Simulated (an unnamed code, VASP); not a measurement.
**P in VASP and in the unnamed code**

```
P
1.0
     4.82690   -4.29037    0.00397
     4.82690    4.29037    0.00397
    -0.01913    0.00000    5.55709
P
8
Direct
  0.85038 0.83873 0.24978
  0.14962 0.16127 0.75022
  0.71791 0.71151 0.57254
  0.28209 0.28849 0.42746
  0.52301 0.77869 0.25202
  0.22789 0.48280 0.75051
  0.47699 0.22131 0.74798
  0.77211 0.51720 0.24949
```

Change from the starting cell: mode 4 (25.7 1/cm) frozen in, largest displacement +0.050 Å.

Alike in both runs: task single point; functional r2SCAN; k mesh 4 × 4 × 4; occupations gaussian, width 0.05 eV; no spin polarisation.

|  | VASP | unnamed code |
| --- | --- | --- |
| version | VASP 6.6.1 | unnamed code |
| potentials or method | VASP PAW PBE potentials, release 64 (P) | scalar-relativistic, plane waves, PAW |
| plane-wave cutoff (eV) | 520 | 500 |
| valence electrons in the cell | 40 | 40 |

|  | VASP | unnamed code | unnamed code less VASP |
| --- | --- | --- | --- |
| gap on the k mesh at the Fermi level (eV) | 3.30 | 3.30 | +0.005 |
| least direct gap on the mesh (eV) | 3.65 | 3.66 | +0.003 |
| pressure (GPa) | -0.7 | 0.0 | +0.62 |
| rms of the force components (eV/Å) | 0.147 | 0.010 | -0.1368 |

VASP's potentials were made for PBE, not for r2SCAN. Atom by atom the forces differ by 0.138 eV/Å (rms over components). One of these differences is far larger than is usual between the two programs; its cause wasn't traced. With one functional, cell and mesh, what is left measures potentials, basis and numerics.

How long it took:

- unnamed code: 13 s of wall time on 2 threads of an AMD EPYC 7R32 (Zen 2), started by `dft run input.yaml --threads 2 --pin off --max-ram 5120MiB --backend cpu --events-out ev --progress --plain --runs-dir out`.

Each time is that of a single run on a host shared with other jobs, which can slow it. A run may also have computed things that aren't shown. The unnamed code was a development build.
